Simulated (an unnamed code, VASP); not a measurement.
One calculation of Au, two programs

POSCAR

```
Au
1.0
    0.0000000000      2.0761825000      2.0761825000
    2.0761825000      0.0000000000      2.0761825000
    2.0761825000      2.0761825000      0.0000000000
Au
1
Direct
    0.0000000000      0.0000000000      0.0000000000
```

The input INCAR.step1:

```
ALGO = Normal
EDIFF = 1E-4
ENCUT = 520
GGA = PE
ISMEAR = 0
LASPH = True
LCHARG = False
LREAL = False
LWAVE = True
NBANDS = 12
NELM = 60
PREC = Accurate
SIGMA = 0.15
```

The input INCAR.step2:

```
ALGO = Normal
EDIFF = 1E-6
ENCUT = 520
ISIF = 2
ISMEAR = 0
ISTART = 1
LASPH = True
LCHARG = False
LMIXTAU = True
LREAL = False
LWAVE = False
METAGGA = R2SCAN
NBANDS = 12
NELM = 60
PREC = Accurate
SIGMA = 0.15
```

File KPOINTS:

```
k-points
0
Gamma
  20 20 20
```

Input for the unnamed code:

```yaml
crystal:
  lattice:
    - [0.0, 2.0761825, 2.0761825]
    - [2.0761825, 0.0, 2.0761825]
    - [2.0761825, 2.0761825, 0.0]
  atoms:
    - { symbol: Au, position: [0.0, 0.0, 0.0] }
basis:
  ecutwfc: 500
kpoints:
  mp_grid: { grid: [20, 20, 20] }
hamiltonian:
  xc: r2scan
scf:
  occupations: { method: gaussian, width: 0.15 }
output:
  forces: true
  stress: true
  eigenvalues: true
```

Change from the starting cell: strain +0.015 along x and y, +0.015 along z, atoms carried along.

Alike in both runs: task single point; functional r2SCAN; k mesh 20 × 20 × 20; occupations gaussian, width 0.15 eV; no spin polarisation.

```csv
,VASP,unnamed code
version,VASP 6.6.1,unnamed code
potentials or method,"VASP PAW PBE potentials, release 64 (Au)","scalar-relativistic, plane waves, PAW"
plane-wave cutoff (eV),520,500
valence electrons in the cell,11,19
```

|  | VASP | unnamed code | unnamed code less VASP |
| --- | --- | --- | --- |
| gap on the k mesh at the Fermi level (eV) | none | none | - |
| pressure (GPa) | -2.7 | -2.9 | -0.22 |

VASP's potentials were made for PBE, not for r2SCAN. A gap of «none» marks a metal or a gap that the smearing closes. VASP's potentials hold 11 valence electrons a cell and the unnamed code's 19, so a difference there can come from the potentials and not from the codes.

Spin-orbit coupling is off throughout.

Time and hardware:

|  | unnamed code | VASP |
| --- | --- | --- |
| wall time | 14 s | not given |
| run on | 1 thread | 1 core |
| processor | Intel Xeon at 2.5 GHz (Skylake/Cascade Lake) | Intel Xeon 8259CL |
| launch command | `dft run input.yaml --threads 1 --pin off --max-ram 2560MiB --backend cpu --events-out ev --progress --plain --runs-dir out` | `mpirun -np 1 vasp_std > vasp.out` |

Each time is that of a single run on a host shared with other jobs, which can slow it. A run may also have computed things that aren't shown. The unnamed code was a development build. These times show the scale of the cost.
